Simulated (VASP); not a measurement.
# Li (Im-3m) in VASP: single point with PBEsol

Aim: the single point of Li with PBEsol.

Program: VASP 6.6.1. These are calculated values, not measurements. Logs are shortened: lines on timing, memory, paths and dates and some standing lists are left out, and cuts for length are marked.

## (1) The cell of the first run

The structure is cubic, space group Im-3m (No. 229). Conventional cell: a = 3.430 Å, b = 3.430 Å, c = 3.430 Å, α = 90.00°, β = 90.00°, γ = 90.00°. Within 3.9 Å of Li (site symmetry m-3m) lie 14 Li at 2.97 to 3.43 Å.

## (2) Single point, PBEsol

File INCAR:

```
  PREC = Accurate
  ENCUT = 750
  EDIFF = 1E-6
  ISMEAR = -1
  SIGMA = 0.05
  LREAL = False
  LASPH = True
  NELM = 120
  ALGO = Normal
  ISIF = 2
  LWAVE = False
  LCHARG = True
  GGA = PS
  LELF = True
  LVHAR = True
  NBANDS = 8
  GGA_COMPAT = False
```

File KPOINTS:

```
Automatic mesh
0
Gamma
  9 9 9
```

File POSCAR:

```
Li
1.0
   -1.7152215637      1.7152215637      1.7152215637
    1.7152215637     -1.7152215637      1.7152215637
    1.7152215637      1.7152215637     -1.7152215637
Li
1
Direct
    0.0000000000      0.0000000000      0.0000000000
```

Potentials or basis: VASP PAW PBE potentials, release 64 (Li_sv).

Command:

```console
cat potpaw_PBE.64/Li_sv/POTCAR > POTCAR
mpirun -np 1 vasp_std > vasp.out
```

OUTCAR:

```text
PREC = Accurate
   ENCUT = 750
   EDIFF = 1E-6
   ISMEAR = -1
   LREAL = False
   LASPH = True
   NELM = 120
   ISIF = 2
   GGA = PS

 ion  position               nearest neighbor table
   1  0.000  0.000  0.000-

  LATTYP: Found a body centered cubic cell.
 ALAT       =     3.4304431274

  Lattice vectors:

 A1 = (  -1.7152215637,   1.7152215637,   1.7152215637)
 A2 = (   1.7152215637,  -1.7152215637,   1.7152215637)
 A3 = (   1.7152215637,   1.7152215637,  -1.7152215637)

Analysis of symmetry for initial positions (statically):
=====================================================================
 Subroutine PRICEL returns:
 Original cell was already a primitive cell.

 Routine SETGRP: Setting up the symmetry group for a
 body centered cubic supercell.

 Subroutine GETGRP returns: Found 48 space group operations
 (whereof 48 operations were pure point group operations)
 out of a pool of 48 trial point group operations.

The static configuration has the point symmetry O_h .

Analysis of symmetry for dynamics (positions and initial velocities):
=====================================================================
 Subroutine PRICEL returns:
 Original cell was already a primitive cell.

 Routine SETGRP: Setting up the symmetry group for a
 body centered cubic supercell.

 Subroutine GETGRP returns: Found 48 space group operations
 (whereof 48 operations were pure point group operations)
 out of a pool of 48 trial point group operations.

The dynamic configuration has the point symmetry O_h .

 Subroutine INISYM returns: Found 48 space group operations
 (whereof 48 operations are pure point group operations),
 and found     1 'primitive' translations

----------------------------------------------------------------------------------------

                                     Primitive cell

  volume of cell :      20.1846

  direct lattice vectors                    reciprocal lattice vectors
    -1.715221564  1.715221564  1.715221564     0.000000000  0.291507529  0.291507529
     1.715221564 -1.715221564  1.715221564     0.291507529  0.000000000  0.291507529
     1.715221564  1.715221564 -1.715221564     0.291507529  0.291507529  0.000000000

  length of vectors
     2.970850895  2.970850895  2.970850895     0.412253901  0.412253901  0.412253901

[... 77 lines left out ...]
   NELM   =    120;   NELMIN=  2; NELMDL= -5     # of ELM steps
   EDIFF  = 0.1E-05   stopping-criterion for ELM
   LREAL  =      F    real-space projection
   EDIFFG = 0.1E-04   stopping-criterion for IOM
   NSW    =      0    number of steps for IOM
   IBRION =     -1    ionic relax: 0-MD 1-quasi-New 2-CG
   NFREE  =      0    steps in history (QN), initial steepest desc. (CG)
   ISIF   =      2    stress and relaxation
   ISYM   =      2    0-nonsym 1-usesym 2-fastsym
   POTIM  = 0.5000    time-step for ionic-motion
   TEBEG  =    0.0;   TEEND  =   0.0 temperature during run
   PSTRESS=    0.0 pullay stress
   NELECT =       3.0000    total number of electrons
   NUPDOWN=      -1.0000    fix difference up-down
   EMIN   =  10.00;   EMAX   =-10.00  energy-range for DOS
   EFERMI =   0.00;   METHOD = LEGACY
   ISMEAR =    -1;   SIGMA  =   0.05  broadening in eV -4-tet -1-fermi 0-gaus
   EFERMI_NEDOS =   21; number of points for ismear=-14 and -15
   IALGO  =     38    algorithm
   IMIX   =      4    mixing-type and parameters
     AMIX     =   0.40;   BMIX     =  1.00
     AMIX_MAG =   1.60;   BMIX_MAG =  1.00
  volume/ion in A,a.u.               =      20.18       136.21
  Fermi-wavevector in a.u.,A,eV,Ry     =   0.867178  1.638729 10.231555  0.751998
  Thomas-Fermi vector in A             =   1.985675
   LORBIT       =      0    0 simple, 1 ext, 2 COOP (PROOUT), +10 PAW based schemes
   GGA     = PS    functional components
   LHFCALC =     F    Hartree Fock is set to
   AEXX    =    0.0000 exact exchange contribution
   IVDW    =     0    specifies the selected vdW correction
   LEPSILON=     F    determine dielectric tensor
   LRPA    =     F    only Hartree local field effects (RPA)
 non-spin polarized calculation
  energy-cutoff  :      750.00
  volume of cell :       20.18
 maximum number of plane-waves:       959
   NGX = 13   NGY = 13   NGZ = 13

 number of electron       3.0000004 magnetization

 Free energy of the ion-electron system (eV)
  ---------------------------------------------------
  ext. energy  EPLUGINS =         0.00000000
  ---------------------------------------------------
  free energy    TOTEN  =        -1.97212408 eV

  energy without entropy =       -1.96703401  energy(sigma->0) =       -1.96957904

 E-fermi :   0.6174     XC(G=0):  -7.0282

 val. band max:        0.5765196837   @ k =  -0.3333   0.4444   0.1111
 cond. band min:       0.8298171304   @ k =  -0.4444   0.4444   0.1111
 fundamental gap:      0.2532974468
 Fermi energy:         0.6174333825

 k-point     1 :       0.0000    0.0000    0.0000
  band No.  band energies     occupation
      1     -45.2572      2.00000
      2      -2.9348      2.00000
      3      15.3129      0.00000
      4      15.3130      0.00000
      5      15.3130      0.00000
      6      20.0467      0.00000
      7      20.0467      0.00000
      8      20.0467      0.00000
[... 243 lines left out ...]
 k-point    24 :      -0.4444   -0.4444    0.1111
  band No.  band energies     occupation
      1     -45.2329      2.00000
      2       1.7302      0.00000
      3       4.0760      0.00000
      4       8.1528      0.00000
      5      12.7926      0.00000
      6      15.8563      0.00000
      7      18.7100      0.00000
      8      18.7308      0.00000

 [... further k-points ...]

------------------------ aborting loop because EDIFF is reached ----------------------------------------

  FORCE on cell =-STRESS in cart. coord.  units (eV):
  Direction    XX          YY          ZZ          XY          YZ          ZX
  --------------------------------------------------------------------------------------
  -------------------------------------------------------------------------------------
  Total       -0.0084264     -0.0084264     -0.0084264      0.0000000     -0.0000000      0.0000000
  in kB       -0.6688514     -0.6688514     -0.6688514      0.0000000     -0.0000000      0.0000000
  external PRESSURE =      -0.6688514 kB  Pullay stress =       0.0000000 kB

 VOLUME and BASIS-vectors are now :
 -----------------------------------------------------------------------------
  energy-cutoff  :      750.00
  volume of cell :       20.18
      direct lattice vectors                 reciprocal lattice vectors
    -1.715221564  1.715221564  1.715221564     0.000000000  0.291507529  0.291507529
     1.715221564 -1.715221564  1.715221564     0.291507529  0.000000000  0.291507529
     1.715221564  1.715221564 -1.715221564     0.291507529  0.291507529  0.000000000

 POSITION                                       TOTAL-FORCE (eV/Angst)
 -----------------------------------------------------------------------------------
      0.00000      0.00000      0.00000        -0.000000     -0.000000     -0.000000
 -----------------------------------------------------------------------------------
    total drift:                               -0.000000     -0.000000     -0.000000

  FREE ENERGIE OF THE ION-ELECTRON SYSTEM (eV)
  ---------------------------------------------------
  free  energy   TOTEN  =        -1.9721240778 eV

  energy  without entropy=       -1.9670340062  energy(sigma->0) =       -1.96957904
```

stdout:

```text
POSCAR found type information on POSCAR Li
 POSCAR found :  1 types and       1 ions
 scaLAPACK will be used
 -----------------------------------------------------------------------------
|                                                                             |
|                                                                             |
|     You enforced a specific xc type in the INCAR file but a different       |
|     I HOPE YOU KNOW WHAT YOU ARE DOING!                                     |
|                                                                             |
 -----------------------------------------------------------------------------

 LDA part: xc-table for (Slater+PW92), standard interpolation
 POSCAR, INCAR and KPOINTS ok, starting setup
 FFT: planning ... GRIDC
 FFT: planning ... GRID_SOFT
 FFT: planning ... GRID
 WAVECAR not read
 entering main loop
```

Run time: 9.7 s. Hardware: 1 thread of Intel Xeon Platinum 8259CL at 2.50GHz (Skylake/Cascade Lake), shared host; peak memory 0.14 GiB.

What came out:

| Property | Result |
| --- | --- |
| Free energy | -1.9721 eV |
| Pressure | -0.1 GPa |
| Band gap on the k mesh | zero (an odd number of electrons rules out a gap without spin polarisation) |

Caveat: the PAW data sets were made with another functional, which shifts forces and pressure a little.

The gap in the log of VASP goes by the Fermi energy; the results here count the filled bands.